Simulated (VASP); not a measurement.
# S (R-3m) in VASP: relaxation of cell and atoms with PBEsol

Aim: the relaxation of cell and atoms of S with PBEsol.

Program: VASP 6.6.1. These are calculated values, not measurements. Logs are shortened: lines on timing, memory, paths and dates and some standing lists are left out, and cuts for length are marked.

**1. The cell of the first run**

It takes space group R-3m (No. 166, trigonal). The conventional cell has a = 3.860 Å, b = 3.860 Å, c = 9.386 Å, α = 90.00°, β = 90.00°, γ = 120.00°. S (site symmetry 3m) has 3 S at 2.30 Å within 3.0 Å.

**2. Relaxation of cell and atoms, PBEsol**

The input, INCAR:

```
SYSTEM = S
PREC = Accurate
ENCUT = 600
EDIFF = 1E-6
ISMEAR = 0
SIGMA = 0.1
LREAL = .FALSE.
LASPH = .TRUE.
NELM = 80
ALGO = Normal
ISIF = 3
LWAVE = .FALSE.
LCHARG = .FALSE.
GGA = PS
IBRION = 2
NSW = 100
EDIFFG = -0.01
```

The input, KPOINTS:

```
Automatic mesh
0
G
  18 18 18
  0 0 0
```

The input, POSCAR:

```
S
1.0
    1.9298235805      1.1141841637      3.1287487775
   -1.9298235805      1.1141841637      3.1287487775
    0.0000000000     -2.2283683274      3.1287487775
S
2
Direct
    0.1971224313      0.1971224313      0.1971224313
    0.8028775687      0.8028775687      0.8028775687
```

Potentials or basis: VASP PAW PBE potentials, release 64 (S).

Started as:

```console
$ cat potpaw_PBE.64/S/POTCAR > POTCAR
$ mpirun -np 1 vasp_std > vasp.out
```

OUTCAR:

```text
SYSTEM = S
   PREC = Accurate
   ENCUT = 600
   EDIFF = 1E-6
   ISMEAR = 0
   LREAL = .FALSE.
   LASPH = .TRUE.
   NELM = 80
   ISIF = 3
   GGA = PS
   IBRION = 2
   NSW = 100
   EDIFFG = -0.01

 ion  position               nearest neighbor table
   1  0.197  0.197  0.197-   2 2.30   2 2.30   2 2.30
   2  0.803  0.803  0.803-   1 2.30   1 2.30   1 2.30

  LATTYP: Found a trigonal (rhomboedric) cell.
 ALAT       =     3.8411839731
 COS(alpha) =     0.4951818083

  Lattice vectors:

 A1 = (   1.9298235805,   1.1141841637,   3.1287487775)
 A2 = (  -1.9298235805,   1.1141841637,   3.1287487775)
 A3 = (   0.0000000000,  -2.2283683274,   3.1287487775)

Analysis of symmetry for initial positions (statically):
=====================================================================
 Subroutine PRICEL returns:
 Original cell was already a primitive cell.

 Routine SETGRP: Setting up the symmetry group for a
 trigonal (rhombohedral) supercell.

 Subroutine GETGRP returns: Found 12 space group operations
 (whereof 12 operations were pure point group operations)
 out of a pool of 12 trial point group operations.

The static configuration has the point symmetry D_3d.

Analysis of symmetry for dynamics (positions and initial velocities):
=====================================================================
 Subroutine PRICEL returns:
 Original cell was already a primitive cell.

 Routine SETGRP: Setting up the symmetry group for a
 trigonal (rhombohedral) supercell.

 Subroutine GETGRP returns: Found 12 space group operations
 (whereof 12 operations were pure point group operations)
 out of a pool of 12 trial point group operations.

The dynamic configuration has the point symmetry D_3d.

 Subroutine INISYM returns: Found 12 space group operations
 (whereof 12 operations are pure point group operations),
 and found     1 'primitive' translations

----------------------------------------------------------------------------------------

                                     Primitive cell

  volume of cell :      40.3642

  direct lattice vectors                    reciprocal lattice vectors
     1.929823580  1.114184164  3.128748777     0.259091041  0.149586282  0.106538862
    -1.929823580  1.114184164  3.128748777    -0.259091041  0.149586282  0.106538862
     0.000000000 -2.228368327  3.128748777     0.000000000 -0.299172564  0.106538862
[... 94 lines left out ...]
   PSTRESS=    0.0 pullay stress
   NELECT =      12.0000    total number of electrons
   NUPDOWN=      -1.0000    fix difference up-down
   EMIN   =  10.00;   EMAX   =-10.00  energy-range for DOS
   EFERMI =   0.00;   METHOD = LEGACY
   ISMEAR =     0;   SIGMA  =   0.10  broadening in eV -4-tet -1-fermi 0-gaus
   EFERMI_NEDOS =   21; number of points for ismear=-14 and -15
   IALGO  =     38    algorithm
   IMIX   =      4    mixing-type and parameters
     AMIX     =   0.40;   BMIX     =  1.00
     AMIX_MAG =   1.60;   BMIX_MAG =  1.00
  volume/ion in A,a.u.               =      20.18       136.20
  Fermi-wavevector in a.u.,A,eV,Ry     =   1.092621  2.064755 16.242930  1.193822
  Thomas-Fermi vector in A             =   2.228891
   LORBIT       =      0    0 simple, 1 ext, 2 COOP (PROOUT), +10 PAW based schemes
   GGA     = PS    functional components
   LHFCALC =     F    Hartree Fock is set to
   AEXX    =    0.0000 exact exchange contribution
   IVDW    =     0    specifies the selected vdW correction
   LEPSILON=     F    determine dielectric tensor
   LRPA    =     F    only Hartree local field effects (RPA)
 conjugate gradient relaxation of ions
 non-spin polarized calculation
 Gauss-broadening in eV      SIGMA  =   0.10
  energy-cutoff  :      600.00
  volume of cell :       40.36
 maximum number of plane-waves:      1369
   NGX = 15   NGY = 15   NGZ = 15

--------------------------------------- Ionic step        1  -------------------------------------------

 number of electron      11.9999999 magnetization

 Free energy of the ion-electron system (eV)
  ---------------------------------------------------
  ext. energy  EPLUGINS =         0.00000000
  ---------------------------------------------------
  free energy    TOTEN  =        -7.66924305 eV

  energy without entropy =       -7.66639618  energy(sigma->0) =       -7.66781962

------------------------ aborting loop because EDIFF is reached ----------------------------------------

  FORCE on cell =-STRESS in cart. coord.  units (eV):
  Direction    XX          YY          ZZ          XY          YZ          ZX
  --------------------------------------------------------------------------------------
  -------------------------------------------------------------------------------------
  Total        0.2145416      0.2145416     -0.1320414     -0.0000000      0.0000000      0.0000000
  in kB        8.5158007      8.5158007     -5.2411195     -0.0000000      0.0000000      0.0000000
  external PRESSURE =       3.9301606 kB  Pullay stress =       0.0000000 kB
[... 203 lines left out ...]
--------------------------------------- Ionic step        7  -------------------------------------------

 number of electron      11.9999999 magnetization

 Free energy of the ion-electron system (eV)
  ---------------------------------------------------
  ext. energy  EPLUGINS =         0.00000000
  ---------------------------------------------------
  free energy    TOTEN  =        -7.67173969 eV

  energy without entropy =       -7.66935155  energy(sigma->0) =       -7.67054562

 E-fermi :   5.0676     XC(G=0):  -9.8787

 val. band max:        5.0616199852   @ k =   0.5000   0.3333   0.3333
 cond. band min:       5.0763557443   @ k =  -0.4444   0.3889   0.3889
 fundamental gap:      0.0147357590
 Fermi energy:         5.0676144200

 k-point     1 :       0.0000    0.0000    0.0000
  band No.  band energies     occupation
      1     -11.6333      2.00000
      2      -3.3988      2.00000
      3      -0.1343      2.00000
      4      -0.1343      2.00000
      5       3.2192      2.00000
      6       4.2851      2.00000
      7       5.4531      0.00000
      8       5.4531      0.00000
      9      11.6260      0.00000
     10      12.3734      0.00000
[... 287 lines left out ...]
 k-point    24 :      -0.2222    0.0556   -0.0000
  band No.  band energies     occupation
      1     -10.9712      2.00000
      2      -5.6562      2.00000
      3      -0.6379      2.00000
      4       1.2027      2.00000
      5       3.2257      2.00000
      6       3.9660      2.00000
      7       5.6752      0.00000
      8       6.6572      0.00000
      9      10.6389      0.00000
     10      11.4109      0.00000

 [... further k-points ...]
[... 5 lines left out ...]
  --------------------------------------------------------------------------------------
  -------------------------------------------------------------------------------------
  Total        0.0000978      0.0000978     -0.0083153     -0.0000000      0.0000000      0.0000000
  in kB        0.0039052      0.0039052     -0.3321133     -0.0000000      0.0000000      0.0000000
  external PRESSURE =      -0.1081009 kB  Pullay stress =       0.0000000 kB
[... 17 lines left out ...]
  FREE ENERGIE OF THE ION-ELECTRON SYSTEM (eV)
  ---------------------------------------------------
  free  energy   TOTEN  =        -7.6717396941 eV

  energy  without entropy=       -7.6693515525  energy(sigma->0) =       -7.67054562

 reached required accuracy - stopping structural energy minimisation
```

Wall time 15 min (1 thread of Oxide Virtual Turin-like, shared host); peak memory 0.33 GiB.

What came out:

* Free energy: -7.6717 eV
* Relaxed volume: 20.06 Å³/atom
* Relaxed cell: a = 3.807 Å, b = 3.807 Å, c = 3.807 Å, α = 61.26°, β = 61.26°, γ = 61.26°
* Space group after relaxing (to 0.1 Å): R-3m (No. 166)
* Energy gained by relaxing: 1.2 meV/atom
* Ionic steps: 7
* Pressure after relaxing: 0.0 GPa
* Largest force after relaxing: 0.007 eV/Å
* Band gap on the k mesh: zero (bands 6 and 7 overlap by 1.20 eV)

Forces on the atoms (eV/Å):
```
S    0.000  0.000  0.007
S    0.000  0.000 -0.007
```

The path:
| step | energy change (eV) | largest force (eV/Å) | pressure (GPa) | volume (Å³) |
| --- | --- | --- | --- | --- |
| 1 | 0.0000 | 0.0564 | 0.39 | 40.36 |
| 2 | -0.0015 | 0.0552 | -0.32 | 40.65 |
| 3 | -0.0015 | 0.0551 | -0.33 | 40.66 |
| 4 | -0.0021 | 0.0022 | -0.16 | 40.50 |
| 5 | -0.0022 | 0.0252 | -0.06 | 40.41 |
| 6 | -0.0023 | 0.0205 | -0.06 | 40.33 |
| 7 | -0.0025 | 0.0067 | -0.01 | 40.11 |

Final structure:
```yaml
crystal:
  lattice:
    - [1.93961, 1.11984, 3.07809]
    - [-1.93961, 1.11984, 3.07809]
    - [0.00000, -2.23967, 3.07809]
  atoms:
    - { symbol: S, position: [0.19664, 0.19664, 0.19664] }
    - { symbol: S, position: [0.80336, 0.80336, 0.80336] }
```

Levels at points of the mesh, in eV from the Fermi level:
```
           k point  band 3  band 4  band 5  band 6  band 7  band 8  band 9  band 10
(0.00, 0.00, 0.00)   -5.20   -5.20   -1.85   -0.78    0.39    0.39    6.56     7.31
(0.50, 0.00, 0.00)   -5.88   -3.36   -2.42   -1.71    1.99    2.34    5.57     7.53
(0.50, 0.50, 0.00)   -6.60   -5.64   -3.15   -1.59    3.40    3.49    7.35     9.48
(0.50, 0.50, 0.50)   -5.31   -5.31   -5.22   -0.73   -0.73    0.51    7.85    10.30
```

Caveat: the PAW data sets were made with another functional, which shifts forces and pressure a little.
